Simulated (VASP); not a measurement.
# NaI (P6_3/mmc) in VASP: further runs

The runs below take NaI through single point, with PBEsol, PBE, LDA.

All numbers are computed with VASP 6.6.1; they aren't measurements. Logs are shortened: lines on timing, memory, paths and dates and some standing lists are left out, and cuts for length are marked.

## Step 1: The cell of the first run

Symmetry: P6_3/mmc, No. 194, hexagonal system. Conventional cell: a = 5.389 Å, b = 5.389 Å, c = 6.393 Å, α = 90.00°, β = 90.00°, γ = 120.00°. Within 4.1 Å of Na (site symmetry -6m2) lie 5 I at 3.11 to 3.20 Å. I (site symmetry -6m2) has 5 Na at 3.11 to 3.20 Å within 4.1 Å.

## Step 2: Single point, PBEsol

Contents of INCAR:

```
PREC = Accurate ; ENCUT = 520
EDIFF = 1E-7 ; ISMEAR = -1
SIGMA = 0.02 ; LREAL = F
LASPH = T ; NELM = 100
ALGO = Normal ; ISIF = 2
LWAVE = F ; LCHARG = T
GGA = PS ; LELF = T
LVHAR = T ; NBANDS = 22
```

Contents of KPOINTS:

```
Automatic mesh
0
Gamma
  6 6 4
```

Contents of POSCAR:

```
NaI
1.0
    5.3885449560      0.0000000000      0.0000000000
   -2.6942724780      4.6666168213      0.0000000000
    0.0000000000      0.0000000000      6.3931888843
Na I
2 2
Direct
    0.3333333333      0.6666666667      0.2500000000
    0.6666666667      0.3333333333      0.7500000000
    0.6666666667      0.3333333333      0.2500000000
    0.3333333333      0.6666666667      0.7500000000
```

Potentials or basis: VASP PAW PBE potentials, release 64 (Na_pv, I).

The run is started by

```
> cat potpaw_PBE.64/Na_pv/POTCAR potpaw_PBE.64/I/POTCAR > POTCAR
> mpirun -np 1 vasp_std > vasp.out
```

OUTCAR:

```text
PREC = Accurate
   ENCUT = 520
   EDIFF = 1E-7
   ISMEAR = -1
   LREAL = F
   LASPH = T
   NELM = 100
   ISIF = 2
   GGA = PS

 ion  position               nearest neighbor table
   1  0.333  0.667  0.250-   3 3.11   3 3.11   3 3.11
   2  0.667  0.333  0.750-   4 3.11   4 3.11   4 3.11
   3  0.667  0.333  0.250-   1 3.11   1 3.11   1 3.11
   4  0.333  0.667  0.750-   2 3.11   2 3.11   2 3.11

  LATTYP: Found a hexagonal cell.
 ALAT       =     5.3885449560
 C/A-ratio  =     1.1864406693

  Lattice vectors:

 A1 = (   5.3885449560,   0.0000000000,   0.0000000000)
 A2 = (  -2.6942724780,   4.6666168213,   0.0000000000)
 A3 = (   0.0000000000,   0.0000000000,   6.3931888843)

Analysis of symmetry for initial positions (statically):
=====================================================================
 Subroutine PRICEL returns:
 Original cell was already a primitive cell.

 Routine SETGRP: Setting up the symmetry group for a
 hexagonal supercell.

 Subroutine GETGRP returns: Found 24 space group operations
 (whereof 12 operations were pure point group operations)
 out of a pool of 24 trial point group operations.

The static configuration has the point symmetry D_3d.
 The point group associated with its full space group is D_6h.

Analysis of symmetry for dynamics (positions and initial velocities):
=====================================================================
 Subroutine PRICEL returns:
 Original cell was already a primitive cell.

 Routine SETGRP: Setting up the symmetry group for a
 hexagonal supercell.

 Subroutine GETGRP returns: Found 24 space group operations
 (whereof 12 operations were pure point group operations)
 out of a pool of 24 trial point group operations.

The dynamic configuration has the point symmetry D_3d.
 The point group associated with its full space group is D_6h.

 Subroutine INISYM returns: Found 24 space group operations
 (whereof 12 operations are pure point group operations),
 and found     1 'primitive' translations

----------------------------------------------------------------------------------------

                                     Primitive cell

  volume of cell :     160.7649

[... 82 lines left out ...]
   ISPIN  =      1    spin polarized calculation?
   LNONCOLLINEAR =      F non collinear calculations
   LSORBIT =      F    spin-orbit coupling
   LASPH  =      T    aspherical Exc in radial PAW
   ENCUT  =  520.0 eV  38.22 Ry    6.18 a.u.  10.02 10.02 11.89*2*pi/ulx,y,z
   NELM   =    100;   NELMIN=  2; NELMDL= -5     # of ELM steps
   EDIFF  = 0.1E-06   stopping-criterion for ELM
   LREAL  =      F    real-space projection
   EDIFFG = 0.1E-05   stopping-criterion for IOM
   NSW    =      0    number of steps for IOM
   IBRION =     -1    ionic relax: 0-MD 1-quasi-New 2-CG
   NFREE  =      0    steps in history (QN), initial steepest desc. (CG)
   ISIF   =      2    stress and relaxation
   ISYM   =      2    0-nonsym 1-usesym 2-fastsym
   POTIM  = 0.5000    time-step for ionic-motion
   TEBEG  =    0.0;   TEEND  =   0.0 temperature during run
   PSTRESS=    0.0 pullay stress
   NELECT =      28.0000    total number of electrons
   NUPDOWN=      -1.0000    fix difference up-down
   EMIN   =  10.00;   EMAX   =-10.00  energy-range for DOS
   EFERMI =   0.00;   METHOD = LEGACY
   ISMEAR =    -1;   SIGMA  =   0.02  broadening in eV -4-tet -1-fermi 0-gaus
   EFERMI_NEDOS =   21; number of points for ismear=-14 and -15
   IALGO  =     38    algorithm
   IMIX   =      4    mixing-type and parameters
     AMIX     =   0.40;   BMIX     =  1.00
     AMIX_MAG =   1.60;   BMIX_MAG =  1.00
  volume/ion in A,a.u.               =      40.19       271.22
  Fermi-wavevector in a.u.,A,eV,Ry     =   0.914247  1.727677 11.372409  0.835848
  Thomas-Fermi vector in A             =   2.038852
   LORBIT       =      0    0 simple, 1 ext, 2 COOP (PROOUT), +10 PAW based schemes
   GGA     = PS    functional components
   LHFCALC =     F    Hartree Fock is set to
   AEXX    =    0.0000 exact exchange contribution
   IVDW    =     0    specifies the selected vdW correction
   LEPSILON=     F    determine dielectric tensor
   LRPA    =     F    only Hartree local field effects (RPA)
 non-spin polarized calculation
  energy-cutoff  :      520.00
  volume of cell :      160.76
 maximum number of plane-waves:      4356
   NGX = 21   NGY = 21   NGZ = 23

 number of electron      27.9999998 magnetization

 Free energy of the ion-electron system (eV)
  ---------------------------------------------------
  ext. energy  EPLUGINS =         0.00000000
  ---------------------------------------------------
  free energy    TOTEN  =       -11.14300258 eV

  energy without entropy =      -11.14300258  energy(sigma->0) =      -11.14300258

 E-fermi :   0.1377     XC(G=0):  -6.9573

 val. band max:       -0.2907905768   @ k =   0.0000   0.0000   0.0000
 cond. band min:       3.2118910932   @ k =   0.0000   0.0000   0.0000
 fundamental gap:      3.5026816700
 Fermi energy:         0.1377133882

 k-point     1 :       0.0000    0.0000    0.0000
  band No.  band energies     occupation
      1     -22.5525      2.00000
      2     -22.5525      2.00000
      3     -22.5506      2.00000
      4     -22.5506      2.00000
      5     -22.5485      2.00000
      6     -22.5438      2.00000
[... 514 lines left out ...]
     21       8.1565      0.00000
     22       8.1565      0.00000

------------------------ aborting loop because EDIFF is reached ----------------------------------------

  FORCE on cell =-STRESS in cart. coord.  units (eV):
  Direction    XX          YY          ZZ          XY          YZ          ZX
  --------------------------------------------------------------------------------------
  -------------------------------------------------------------------------------------
  Total        0.0765907      0.0765907      0.0545897      0.0000000      0.0000000      0.0000000
  in kB        0.7633006      0.7633006      0.5440392      0.0000000      0.0000000      0.0000000
  external PRESSURE =       0.6902134 kB  Pullay stress =       0.0000000 kB

 VOLUME and BASIS-vectors are now :
 -----------------------------------------------------------------------------
  energy-cutoff  :      520.00
  volume of cell :      160.76
      direct lattice vectors                 reciprocal lattice vectors
     5.388544956  0.000000000  0.000000000     0.185578854  0.107144002  0.000000000
    -2.694272478  4.666616821  0.000000000     0.000000000  0.214288003  0.000000000
     0.000000000  0.000000000  6.393188884     0.000000000  0.000000000  0.156416464

 POSITION                                       TOTAL-FORCE (eV/Angst)
 -----------------------------------------------------------------------------------
     -0.00000      3.11108      1.59830         0.000000      0.000000     -0.000000
      2.69427      1.55554      4.79489        -0.000000     -0.000000     -0.000000
      2.69427      1.55554      1.59830        -0.000000      0.000000      0.000000
     -0.00000      3.11108      4.79489         0.000000     -0.000000      0.000000
 -----------------------------------------------------------------------------------
    total drift:                               -0.000000     -0.000000     -0.000000

  FREE ENERGIE OF THE ION-ELECTRON SYSTEM (eV)
  ---------------------------------------------------
  free  energy   TOTEN  =       -11.1430025799 eV

  energy  without entropy=      -11.1430025799  energy(sigma->0) =      -11.14300258
```

OSZICAR:

```text
N       E                     dE             d eps       ncg     rms          rms(c)
DAV:   1     0.214925406311E+03    0.21493E+03   -0.12526E+04   932   0.112E+03
DAV:   2     0.897552879341E+01   -0.20595E+03   -0.19653E+03  1030   0.276E+02
DAV:   3    -0.106923869820E+02   -0.19668E+02   -0.19551E+02  1156   0.922E+01
DAV:   4    -0.113085149915E+02   -0.61613E+00   -0.61569E+00  1184   0.164E+01
DAV:   5    -0.113250557896E+02   -0.16541E-01   -0.16540E-01  1240   0.262E+00    0.204E+00
DAV:   6    -0.111543267865E+02    0.17073E+00   -0.22540E-01  1080   0.262E+00    0.133E+00
DAV:   7    -0.111303082862E+02    0.24019E-01   -0.17203E-01  1108   0.189E+00    0.817E-01
DAV:   8    -0.111425053314E+02   -0.12197E-01   -0.17488E-02   990   0.885E-01    0.254E-01
DAV:   9    -0.111421538087E+02    0.35152E-03   -0.56158E-04  1098   0.216E-01    0.630E-02
DAV:  10    -0.111429275405E+02   -0.77373E-03   -0.90967E-04   990   0.163E-01    0.185E-02
DAV:  11    -0.111429878383E+02   -0.60298E-04   -0.82406E-05  1074   0.601E-02    0.843E-03
DAV:  12    -0.111430018370E+02   -0.13999E-04   -0.20828E-05  1008   0.247E-02    0.423E-03
DAV:  13    -0.111430025837E+02   -0.74666E-06   -0.82752E-07   946   0.489E-03    0.811E-04
DAV:  14    -0.111430025799E+02    0.38008E-08   -0.12258E-07   894   0.186E-03
   1 F= -.11143003E+02 E0= -.11143003E+02  d E =-.317150E-11
```

stdout:

```text
POSCAR found type information on POSCAR NaI
 POSCAR found :  2 types and       4 ions
 scaLAPACK will be used
 -----------------------------------------------------------------------------
|                                                                             |
|                                                                             |
|     You enforced a specific xc type in the INCAR file but a different       |
|     I HOPE YOU KNOW WHAT YOU ARE DOING!                                     |
|                                                                             |
 -----------------------------------------------------------------------------

 LDA part: xc-table for (Slater+PW92), standard interpolation
 POSCAR, INCAR and KPOINTS ok, starting setup
 FFT: planning ... GRIDC
 FFT: planning ... GRID_SOFT
 FFT: planning ... GRID
 WAVECAR not read
 entering main loop
```

It took 1.8 min on 1 thread of Intel Xeon 8259CL, shared host; peak memory 0.28 GiB.

Results:

```
Free energy            : -11.1430 eV
Pressure               : 0.1 GPa
Band gap on the k mesh : 3.50 eV
```

Caveat: the PAW data sets were made with another functional, which shifts forces and pressure a little; spin-orbit coupling is left out, which moves the levels of the heavy elements.

## Step 3: Single point, PBE

This run uses another cell than the first one, of 41.05 Å³/atom.

Contents of INCAR:

```
SYSTEM = NaI
PREC = Accurate ; ENCUT = 520
EDIFF = 1E-6 ; ISMEAR = -1
SIGMA = 0.02 ; LREAL = .FALSE.
LASPH = .TRUE. ; NELM = 100
ALGO = Normal ; ISIF = 2
LWAVE = .FALSE. ; LCHARG = .FALSE.
GGA = PE ; NBANDS = 22
```

Contents of KPOINTS:

```
Automatic mesh
0
G
  6 6 4
  0 0 0
```

Contents of POSCAR:

```
NaI
1.0
    5.4164419447      0.0000000000      0.0000000000
   -2.7082209723      4.6907763222      0.0000000000
    0.0000000000      0.0000000000      6.4622147437
Na I
2 2
Direct
    0.3333333333      0.6666666667      0.2500000000
    0.6666666667      0.3333333333      0.7500000000
    0.6666666667      0.3333333333      0.2500000000
    0.3333333333      0.6666666667      0.7500000000
```

Potentials or basis: VASP PAW PBE potentials, release 64 (Na_pv, I).

The run is started by

```
> cat potpaw_PBE.64/Na_pv/POTCAR potpaw_PBE.64/I/POTCAR > POTCAR
> mpirun -np 1 vasp_std > vasp.out
```

It took 1.7 min on 1 thread of Intel Xeon 8259CL, shared host; peak memory 0.28 GiB.

Results (log left out):

| Item | Value |
| --- | --- |
| Free energy | -10.6646 eV |
| Pressure | 0.4 GPa |
| Band gap on the k mesh | 3.56 eV |

Levels at points of the mesh, in eV from the valence-band top:
| k point | band 12 | band 13 | band 14 | band 15 | band 16 | band 17 |
| --- | --- | --- | --- | --- | --- | --- |
| (0.00, 0.00, 0.00) | -0.37 | -0.37 | 0.00 | 3.56 | 4.71 | 6.82 |
| (0.50, 0.00, 0.00) | -0.97 | -0.63 | -0.30 | 5.03 | 5.45 | 6.53 |
| (0.00, 0.00, 0.50) | -0.65 | -0.65 | -0.65 | 5.10 | 5.10 | 6.68 |
| (0.50, 0.00, 0.50) | -0.78 | -0.29 | -0.29 | 5.36 | 5.36 | 7.06 |

Caveat: spin-orbit coupling is left out, which moves the levels of the heavy elements.

## Step 4: Single point, LDA

This run uses another cell than the first one, of 41.05 Å³/atom.

Contents of INCAR:

```
SYSTEM = NaI
PREC = Accurate
ENCUT = 520
EDIFF = 1E-6
ISMEAR = 0
SIGMA = 0.01
LREAL = .False.
LASPH = .True.
NELM = 100
ALGO = Normal
ISIF = 2
LWAVE = .False.
LCHARG = .True.
LELF = .True.
LVHAR = .True.
NBANDS = 22
```

Contents of KPOINTS:

```
regular mesh
0
Gamma
  6 6 4
  0 0 0
```

POSCAR is that of step 3.

Potentials or basis: VASP PAW LDA potentials, release 64 (Na_pv, I).

The run is started by

```
> cat potpaw_LDA.64/Na_pv/POTCAR potpaw_LDA.64/I/POTCAR > POTCAR
> mpirun -np 1 vasp_std > vasp.out
```

OUTCAR:

```text
SYSTEM = NaI
   PREC = Accurate
   ENCUT = 520
   EDIFF = 1E-6
   ISMEAR = 0
   LREAL = .False.
   LASPH = .True.
   NELM = 100
   ISIF = 2

 ion  position               nearest neighbor table
   1  0.333  0.667  0.250-   3 3.13   3 3.13   3 3.13
   2  0.667  0.333  0.750-   4 3.13   4 3.13   4 3.13
   3  0.667  0.333  0.250-   1 3.13   1 3.13   1 3.13
   4  0.333  0.667  0.750-   2 3.13   2 3.13   2 3.13

  LATTYP: Found a hexagonal cell.
 ALAT       =     5.4164419447
 C/A-ratio  =     1.1930737576

  Lattice vectors:

 A1 = (   5.4164419447,   0.0000000000,   0.0000000000)
 A2 = (  -2.7082209723,   4.6907763222,   0.0000000000)
 A3 = (   0.0000000000,   0.0000000000,   6.4622147437)

Analysis of symmetry for initial positions (statically):
=====================================================================
 Subroutine PRICEL returns:
 Original cell was already a primitive cell.

 Routine SETGRP: Setting up the symmetry group for a
 hexagonal supercell.

 Subroutine GETGRP returns: Found 24 space group operations
 (whereof 12 operations were pure point group operations)
 out of a pool of 24 trial point group operations.

The static configuration has the point symmetry D_3d.
 The point group associated with its full space group is D_6h.

Analysis of symmetry for dynamics (positions and initial velocities):
=====================================================================
 Subroutine PRICEL returns:
 Original cell was already a primitive cell.

 Routine SETGRP: Setting up the symmetry group for a
 hexagonal supercell.

 Subroutine GETGRP returns: Found 24 space group operations
 (whereof 12 operations were pure point group operations)
 out of a pool of 24 trial point group operations.

The dynamic configuration has the point symmetry D_3d.
 The point group associated with its full space group is D_6h.

 Subroutine INISYM returns: Found 24 space group operations
 (whereof 12 operations are pure point group operations),
 and found     1 'primitive' translations

[... 116 lines left out ...]
  Fermi-wavevector in a.u.,A,eV,Ry     =   0.907850  1.715588 11.213808  0.824192
  Thomas-Fermi vector in A             =   2.031706
   LORBIT       =      0    0 simple, 1 ext, 2 COOP (PROOUT), +10 PAW based schemes
   GGA     = CA    functional components
   LHFCALC =     F    Hartree Fock is set to
   AEXX    =    0.0000 exact exchange contribution
   IVDW    =     0    specifies the selected vdW correction
   LEPSILON=     F    determine dielectric tensor
   LRPA    =     F    only Hartree local field effects (RPA)
 non-spin polarized calculation
 Gauss-broadening in eV      SIGMA  =   0.01
  energy-cutoff  :      520.00
  volume of cell :      164.19
 maximum number of plane-waves:      4476
   NGX = 21   NGY = 21   NGZ = 25

 number of electron      27.9999998 magnetization

 Free energy of the ion-electron system (eV)
  ---------------------------------------------------
  ext. energy  EPLUGINS =         0.00000000
  ---------------------------------------------------
  free energy    TOTEN  =       -11.71035805 eV

  energy without entropy =      -11.71035805  energy(sigma->0) =      -11.71035805

 E-fermi :  -0.4479     XC(G=0):  -7.1945

 val. band max:       -0.5311722059   @ k =   0.0000   0.0000   0.0000
 cond. band min:       2.7212603479   @ k =   0.0000   0.0000   0.0000
 fundamental gap:      3.2524325538
 Fermi energy:        -0.4479313198

 k-point     1 :       0.0000    0.0000    0.0000
  band No.  band energies     occupation
      1     -22.9530      2.00000
      2     -22.9530      2.00000
      3     -22.9513      2.00000
      4     -22.9513      2.00000
      5     -22.9499      2.00000
      6     -22.9457      2.00000
[... 514 lines left out ...]
     21       7.7299      0.00000
     22       7.7299      0.00000

------------------------ aborting loop because EDIFF is reached ----------------------------------------

  FORCE on cell =-STRESS in cart. coord.  units (eV):
  Direction    XX          YY          ZZ          XY          YZ          ZX
  --------------------------------------------------------------------------------------
  -------------------------------------------------------------------------------------
  Total       -1.0649050     -1.0649050     -1.3284956     -0.0000000      0.0000000     -0.0000000
  in kB      -10.3915723    -10.3915723    -12.9637453     -0.0000000      0.0000000     -0.0000000
  external PRESSURE =     -11.2489633 kB  Pullay stress =       0.0000000 kB

 VOLUME and BASIS-vectors are now :
 -----------------------------------------------------------------------------
  energy-cutoff  :      520.00
  volume of cell :      164.19
      direct lattice vectors                 reciprocal lattice vectors
     5.416441945  0.000000000  0.000000000     0.184623044  0.106592164  0.000000000
    -2.708220972  4.690776322  0.000000000     0.000000000  0.213184328  0.000000000
     0.000000000  0.000000000  6.462214744     0.000000000  0.000000000  0.154745709

 POSITION                                       TOTAL-FORCE (eV/Angst)
 -----------------------------------------------------------------------------------
     -0.00000      3.12718      1.61555         0.000000     -0.000000      0.000000
      2.70822      1.56359      4.84666        -0.000000      0.000000      0.000000
      2.70822      1.56359      1.61555         0.000000      0.000000      0.000000
     -0.00000      3.12718      4.84666        -0.000000     -0.000000      0.000000
 -----------------------------------------------------------------------------------
    total drift:                                0.000000     -0.000000      0.000000

  FREE ENERGIE OF THE ION-ELECTRON SYSTEM (eV)
  ---------------------------------------------------
  free  energy   TOTEN  =       -11.7103580536 eV

  energy  without entropy=      -11.7103580536  energy(sigma->0) =      -11.71035805
```

It took 84 s on 1 thread of Intel Xeon 8259CL, shared host; peak memory 0.25 GiB.

Results:

```
Free energy            : -11.7104 eV
Pressure               : -1.1 GPa
Band gap on the k mesh : 3.25 eV
```

Caveat: spin-orbit coupling is left out, which moves the levels of the heavy elements.

## Step 5: Summary

| level | potentials or basis | cell | smearing | gap on the mesh (eV) | pressure (GPa) |
| --- | --- | --- | --- | --- | --- |
| PBEsol | VASP PAW PBE potentials, release 64 (Na_pv, I) | a = 5.389, b = 5.389, c = 6.393 Å, angles 90.0, 90.0, 120.0°, 4 atoms | fermi-dirac 0.02 eV | 3.50 | 0.1 |
| PBE | VASP PAW PBE potentials, release 64 (Na_pv, I) | a = 5.416, b = 5.416, c = 6.462 Å, angles 90.0, 90.0, 120.0°, 4 atoms | fermi-dirac 0.02 eV | 3.56 | 0.4 |
| LDA | VASP PAW LDA potentials, release 64 (Na_pv, I) | a = 5.416, b = 5.416, c = 6.462 Å, angles 90.0, 90.0, 120.0°, 4 atoms | gaussian 0.01 eV | 3.25 | -1.1 |

Alike in all rows: task single point; no spin polarisation; k mesh 6 × 6 × 4; cutoff (eV) 520.

Caveats: spin-orbit coupling is left out, which moves the levels of the heavy elements; the PAW data sets were made with another functional, which shifts forces and pressure a little (at least some runs).

Total energies depend on the potentials used, so only differences within one code and one set of settings carry meaning.
